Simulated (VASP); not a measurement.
Crystal: BP.

```
B P
1.0
     0.00000    2.26832    2.26832
     2.26832    0.00000    2.26832
     2.26832    2.26832    0.00000
B P
1 1
Direct
  0.00000 0.00000 0.00000
  0.25000 0.25000 0.25000
```

Base run:

| Item | Value |
| --- | --- |
| Program | VASP 6.6.1 |
| Functional | PBE |
| Potentials or basis | VASP PAW PBE potentials, release 64 (B, P) |
| Cutoff | 500 eV |
| k mesh | 8 × 8 × 8 |
| Occupations | gaussian, width 0.01 eV |
| Spin | no spin polarisation |

Its results: band gap on the k mesh 1.27 eV, indirect (least direct gap 3.40 eV); pressure 1.1 GPa.

Task: After a change of settings the same cell gave: band gap on the k mesh 1.52 eV, indirect (least direct gap 3.63 eV); pressure 0.6 GPa. Which change was it?
A. cutoff from 500 eV to 520 eV; k mesh from 8 × 8 × 8 to 12 × 12 × 12
B. functional from PBE to PBEsol; k mesh from 8 × 8 × 8 to 6 × 6 × 6
C. functional from PBE to r2SCAN; cutoff from 500 eV to 550 eV; k mesh from 8 × 8 × 8 to 4 × 4 × 4
D. cutoff from 500 eV to 520 eV; k mesh from 8 × 8 × 8 to 20 × 20 × 20; further incar settings from ALGO = Normal; EDIFF = 1e-06; NBANDS = 11 to ALGO = Normal; EDIFF = 1e-07; NBANDS = 11

Result: C.

Caveats: some runs use coarse meshes; the PAW data sets were made with another functional, which shifts forces and pressure a little (some runs).

Wall time of the runs with 2 atoms in the input: PBEsol single point, 3.9 s; PBE single point (4 runs), 6.3 to 33 s each; r2SCAN single point, 25 s. They ran on one MPI rank of Intel Xeon 8259CL or Intel Xeon Platinum 8259CL (Skylake/Cascade Lake). Launch command: `mpirun -np 1 vasp_std > vasp.out`. This isn't a like-for-like benchmark. The hosts were shared, so the times are rough.
